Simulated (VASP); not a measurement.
# I (I4/mmm) in VASP: settings compared

Aim: see how the results for I move with the level of theory and the settings. Levels: PBE, r2SCAN. Tasks: single point.

All numbers are computed with VASP 6.6.1; they aren't measurements. Logs are shortened: lines on timing, memory, paths and dates and some standing lists are left out, and cuts for length are marked.

### 1 The cell of the first run

The structure is tetragonal, space group I4/mmm (No. 139). Conventional cell: a = 3.235 Å, b = 3.235 Å, c = 8.530 Å, α = 90.00°, β = 90.00°, γ = 90.00°. Within 4.3 Å of I (site symmetry 4/mmm) lie 4 I at 3.23 Å.

### 2 Single point, PBE

INCAR reads:

```
SYSTEM = I
ALGO = Normal
EDIFF = 1E-6
ENCUT = 520
GGA = PE
ISIF = 2
ISMEAR = -1
LASPH = .True.
LCHARG = .False.
LREAL = .False.
LWAVE = .False.
NBANDS = 10
NELM = 100
PREC = Accurate
SIGMA = 0.04
```

KPOINTS reads:

```
k-points
0
Gamma
  7 7 7
  0 0 0
```

POSCAR reads:

```
I
1.0
   -1.6174560000      1.6174560000      4.2648080000
    1.6174560000     -1.6174560000      4.2648080000
    1.6174560000      1.6174560000     -4.2648080000
I
1
Direct
    0.0000000000      0.0000000000      0.0000000000
```

Potentials or basis: VASP PAW PBE potentials, release 64 (I).

Run with:

```console
$ cat potpaw_PBE.64/I/POTCAR > POTCAR
$ mpirun -np 1 vasp_std > vasp.out
```

OUTCAR:

```text
SYSTEM = I
   EDIFF = 1E-6
   ENCUT = 520
   GGA = PE
   ISIF = 2
   ISMEAR = -1
   LASPH = .True.
   LREAL = .False.
   NELM = 100
   PREC = Accurate

 ion  position               nearest neighbor table
   1  0.000  0.000  0.000-

  LATTYP: Found a body centered tetragonal cell.
 ALAT       =     3.2349120000
 C/A-ratio  =     2.6367381864

  Lattice vectors:

 A1 = (  -1.6174560000,   1.6174560000,   4.2648080000)
 A2 = (   1.6174560000,  -1.6174560000,   4.2648080000)
 A3 = (   1.6174560000,   1.6174560000,  -4.2648080000)

Analysis of symmetry for initial positions (statically):
=====================================================================
 Subroutine PRICEL returns:
 Original cell was already a primitive cell.

 Routine SETGRP: Setting up the symmetry group for a
 body centered tetragonal supercell.

 Subroutine GETGRP returns: Found 16 space group operations
 (whereof 16 operations were pure point group operations)
 out of a pool of 16 trial point group operations.

The static configuration has the point symmetry D_4h.

Analysis of symmetry for dynamics (positions and initial velocities):
=====================================================================
 Subroutine PRICEL returns:
 Original cell was already a primitive cell.

 Routine SETGRP: Setting up the symmetry group for a
 body centered tetragonal supercell.

 Subroutine GETGRP returns: Found 16 space group operations
 (whereof 16 operations were pure point group operations)
 out of a pool of 16 trial point group operations.

The dynamic configuration has the point symmetry D_4h.

 Subroutine INISYM returns: Found 16 space group operations
 (whereof 16 operations are pure point group operations),
 and found     1 'primitive' translations

----------------------------------------------------------------------------------------

                                     Primitive cell

  volume of cell :      44.6297

  direct lattice vectors                    reciprocal lattice vectors
    -1.617456000  1.617456000  4.264808000     0.000000000  0.309127420  0.117238572
     1.617456000 -1.617456000  4.264808000     0.309127420  0.000000000  0.117238572
     1.617456000  1.617456000 -4.264808000     0.309127420  0.309127420  0.000000000

  length of vectors
     4.839515999  4.839515999  4.839515999     0.330612529  0.330612529  0.437172190

  position of ions in fractional coordinates (direct lattice)
     0.000000000  0.000000000  0.000000000

  ion indices of the primitive-cell ions
   primitive index   ion index
                 1           1

----------------------------------------------------------------------------------------

 KPOINTS: k-points

Automatic generation of k-mesh.
 Grid dimensions read from file:
 generate k-points for:    7    7    7

 Generating k-lattice:

  Cartesian coordinates                     Fractional coordinates (reciprocal lattice)
     0.000000000  0.044161060  0.016748367     0.142857143 -0.000000000  0.000000000
     0.044161060  0.000000000  0.016748367    -0.000000000  0.142857143  0.000000000
     0.044161060  0.044161060  0.000000000     0.000000000  0.000000000  0.142857143

  Length of vectors
     0.047230361  0.047230361  0.062453170

  Shift w.r.t. Gamma in fractional coordinates (k-lattice)
     0.000000000  0.000000000  0.000000000

 Subroutine IBZKPT returns following result:
 ===========================================

 Found     40 irreducible k-points:

 Following reciprocal coordinates:
            Coordinates               Weight
  0.000000  0.000000  0.000000      1.000000
  0.142857 -0.000000  0.000000      8.000000
  0.285714 -0.000000  0.000000      8.000000
  0.428571 -0.000000  0.000000      8.000000
  0.142857  0.142857  0.000000      8.000000
  0.285714  0.142857  0.000000     16.000000
[... 16 lines left out ...]
 -0.142857  0.285714  0.142857      8.000000
 -0.428571  0.428571  0.142857      8.000000
 [... further k-points ...]
   k-points           NKPTS =     40   k-points in BZ     NKDIM =     40   number of bands    NBANDS=     10
   number of dos      NEDOS =    301   number of ions     NIONS =      1
   total plane-waves  NPLWV =  46656
   dimension x,y,z NGX =    36 NGY =   36 NGZ =   36
   dimension x,y,z NGXF=    72 NGYF=   72 NGZF=   72
   ions per type =               1
   NGX,Y,Z   is equivalent  to a cutoff of  12.37, 12.37, 12.37 a.u.
   NGXF,Y,Z  is equivalent  to a cutoff of  24.73, 24.73, 24.73 a.u.
 SYSTEM =  I
   PREC   = accura    normal or accurate (medium, high low for compatibility)
   ISTART =      0    job   : 0-new  1-cont  2-samecut
   ICHARG =      2    charge: 1-file 2-atom 10-const
   ISPIN  =      1    spin polarized calculation?
   LNONCOLLINEAR =      F non collinear calculations
   LSORBIT =      F    spin-orbit coupling
   LASPH  =      T    aspherical Exc in radial PAW
   ENCUT  =  520.0 eV  38.22 Ry    6.18 a.u.   9.00  9.00  9.00*2*pi/ulx,y,z
   NELM   =    100;   NELMIN=  2; NELMDL= -5     # of ELM steps
   EDIFF  = 0.1E-05   stopping-criterion for ELM
   LREAL  =      F    real-space projection
   EDIFFG = 0.1E-04   stopping-criterion for IOM
   NSW    =      0    number of steps for IOM
   IBRION =     -1    ionic relax: 0-MD 1-quasi-New 2-CG
   NFREE  =      0    steps in history (QN), initial steepest desc. (CG)
   ISIF   =      2    stress and relaxation
   ISYM   =      2    0-nonsym 1-usesym 2-fastsym
   POTIM  = 0.5000    time-step for ionic-motion
   TEBEG  =    0.0;   TEEND  =   0.0 temperature during run
   PSTRESS=    0.0 pullay stress
   NELECT =       7.0000    total number of electrons
   NUPDOWN=      -1.0000    fix difference up-down
   EMIN   =  10.00;   EMAX   =-10.00  energy-range for DOS
   EFERMI =   0.00;   METHOD = LEGACY
   ISMEAR =    -1;   SIGMA  =   0.04  broadening in eV -4-tet -1-fermi 0-gaus
   EFERMI_NEDOS =   21; number of points for ismear=-14 and -15
   IALGO  =     38    algorithm
   IMIX   =      4    mixing-type and parameters
     AMIX     =   0.40;   BMIX     =  1.00
     AMIX_MAG =   1.60;   BMIX_MAG =  1.00
  volume/ion in A,a.u.               =      44.63       301.18
  Fermi-wavevector in a.u.,A,eV,Ry     =   0.882875  1.668392 10.605317  0.779469
  Thomas-Fermi vector in A             =   2.003566
   LORBIT       =      0    0 simple, 1 ext, 2 COOP (PROOUT), +10 PAW based schemes
   GGA     = PE    functional components
   LHFCALC =     F    Hartree Fock is set to
   AEXX    =    0.0000 exact exchange contribution
   IVDW    =     0    specifies the selected vdW correction
   LEPSILON=     F    determine dielectric tensor
   LRPA    =     F    only Hartree local field effects (RPA)
 non-spin polarized calculation
  energy-cutoff  :      520.00
  volume of cell :       44.63
 maximum number of plane-waves:      1218
   NGX = 17   NGY = 17   NGZ = 17

 number of electron       6.9999999 magnetization

 Free energy of the ion-electron system (eV)
  ---------------------------------------------------
  ext. energy  EPLUGINS =         0.00000000
  ---------------------------------------------------
  free energy    TOTEN  =        -1.35479757 eV

  energy without entropy =       -1.34733794  energy(sigma->0) =       -1.35106775

 E-fermi :   2.4695     XC(G=0):  -7.7685

 val. band max:        2.4458239375   @ k =   0.2857   0.1429   0.0000
 cond. band min:       2.4695113793   @ k =  -0.2857   0.1429  -0.0000
 fundamental gap:      0.0236874418
 Fermi energy:         2.4694988102

 k-point     1 :       0.0000    0.0000    0.0000
  band No.  band energies     occupation
      1     -11.0943      2.00000
      2       0.3461      2.00000
      3       3.4781      0.00000
      4       3.4781      0.00000
      5       6.8698      0.00000
      6       9.9835      0.00000
      7      10.6265      0.00000
      8      15.1745      0.00000
      9      15.1745      0.00000
     10      15.1789      0.00000

 k-point     2 :       0.1429   -0.0000    0.0000
  band No.  band energies     occupation
      1     -10.8926      2.00000
      2       0.4203      2.00000
      3       1.8663      2.00000
      4       3.6290      0.00000
      5       7.3664      0.00000
      6      10.4606      0.00000
      7      12.0759      0.00000
      8      12.4619      0.00000
      9      15.4665      0.00000
     10      16.0151      0.00000

 k-point     3 :       0.2857   -0.0000    0.0000
  band No.  band energies     occupation
      1     -10.3659      2.00000
      2      -0.6019      2.00000
      3       0.6577      2.00000
      4       3.9999      0.00000
      5       8.2460      0.00000
      6      10.2172      0.00000
      7      11.0750      0.00000
      8      15.7493      0.00000
      9      15.7688      0.00000
     10      16.3936      0.00000

 k-point     4 :       0.4286   -0.0000    0.0000
  band No.  band energies     occupation
      1      -9.8301      2.00000
      2      -2.2172      2.00000
      3       0.8872      2.00000
      4       4.3386      0.00000
      5       7.6872      0.00000
      6      11.5891      0.00000
      7      11.8272      0.00000
      8      14.4913      0.00000
      9      14.5229      0.00000
     10      15.3785      0.00000

 k-point     5 :       0.1429    0.1429    0.0000
  band No.  band energies     occupation
      1     -10.6816      2.00000
      2       0.3710      2.00000
      3       2.0144      1.99998
      4       2.0434      1.99995
      5       8.0994      0.00000
      6      12.2298      0.00000
      7      12.2538      0.00000
      8      12.8191      0.00000
      9      12.8829      0.00000
     10      15.9089      0.00000

 k-point     6 :       0.2857    0.1429    0.0000
  band No.  band energies     occupation
      1     -10.1528      2.00000
      2      -0.4465      2.00000
      3       0.6227      2.00000
      4       2.4458      1.28759
      5       8.7537      0.00000
      6      11.1249      0.00000
      7      12.3019      0.00000
      8      13.6480      0.00000
      9      13.8934      0.00000
     10      16.2963      0.00000
[... 183 lines left out ...]
 k-point    21 :       0.4286    0.2857    0.1429
  band No.  band energies     occupation
      1      -8.6131      2.00000
      2      -1.1246      2.00000
      3      -1.0488      2.00000
      4       1.9697      1.99999
      5       7.1115      0.00000
      6       9.5901      0.00000
      7      10.2538      0.00000
      8      13.0371      0.00000
      9      13.8422      0.00000
     10      17.1370      0.00000

 k-point    22 :      -0.2857    0.2857    0.1429
  band No.  band energies     occupation
      1      -9.6509      2.00000
      2      -2.0059      2.00000
      3       1.2037      2.00000
      4       2.8700      0.00009
      5       8.4574      0.00000
      6       9.5576      0.00000
      7      11.5757      0.00000
      8      13.9464      0.00000
      9      14.0932      0.00000
     10      18.1674      0.00000

 k-point    23 :      -0.1429    0.2857    0.1429
  band No.  band energies     occupation
      1      -9.8440      2.00000
      2      -2.1944      2.00000
      3       1.0138      2.00000
      4       4.3490      0.00000
      5       8.0234      0.00000
      6       9.8055      0.00000
      7      11.9045      0.00000
      8      14.5002      0.00000
      9      15.0634      0.00000
     10      17.1117      0.00000

 k-point    24 :      -0.4286    0.4286    0.1429
  band No.  band energies     occupation
      1      -9.1082      2.00000
      2      -1.5699      2.00000
      3       0.4792      2.00000
      4       1.2882      2.00000
      5       8.5957      0.00000
      6       9.1564      0.00000
      7      12.6571      0.00000
      8      12.6783      0.00000
      9      15.3340      0.00000
     10      15.9339      0.00000

 [... further k-points ...]

------------------------ aborting loop because EDIFF is reached ----------------------------------------

  FORCE on cell =-STRESS in cart. coord.  units (eV):
  Direction    XX          YY          ZZ          XY          YZ          ZX
  --------------------------------------------------------------------------------------
  -------------------------------------------------------------------------------------
  Total        0.0511963      0.0511963      0.0421712      0.0000000      0.0000000      0.0000000
  in kB        1.8379138      1.8379138      1.5139162      0.0000000      0.0000000      0.0000000
  external PRESSURE =       1.7299146 kB  Pullay stress =       0.0000000 kB

 VOLUME and BASIS-vectors are now :
 -----------------------------------------------------------------------------
  energy-cutoff  :      520.00
  volume of cell :       44.63
      direct lattice vectors                 reciprocal lattice vectors
    -1.617456000  1.617456000  4.264808000     0.000000000  0.309127420  0.117238572
     1.617456000 -1.617456000  4.264808000     0.309127420  0.000000000  0.117238572
     1.617456000  1.617456000 -4.264808000     0.309127420  0.309127420  0.000000000

 POSITION                                       TOTAL-FORCE (eV/Angst)
 -----------------------------------------------------------------------------------
      0.00000      0.00000      0.00000         0.000000     -0.000000     -0.000000
 -----------------------------------------------------------------------------------
    total drift:                               -0.000000      0.000000      0.000000

  FREE ENERGIE OF THE ION-ELECTRON SYSTEM (eV)
  ---------------------------------------------------
  free  energy   TOTEN  =        -1.3547975667 eV

  energy  without entropy=       -1.3473379421  energy(sigma->0) =       -1.35106775
```

Run time: 15 s. Hardware: 1 thread of Intel Xeon 6975P-C (Granite Rapids), shared host; peak memory 0.2 GiB.

What came out:

```yaml
Free_energy: -1.3548 eV
Pressure: 0.2 GPa
Band_gap_on_the_k_mesh: zero (an odd number of electrons rules out a gap without spin polarisation)
```

Caveat: spin-orbit coupling is left out, which moves the levels of the heavy elements; an odd number of electrons without spin polarisation forces a metal; a magnetic or distorted state may lie lower.

[end of part 1 of 2]

The gap in the log of VASP goes by the Fermi energy; the results here count the filled bands.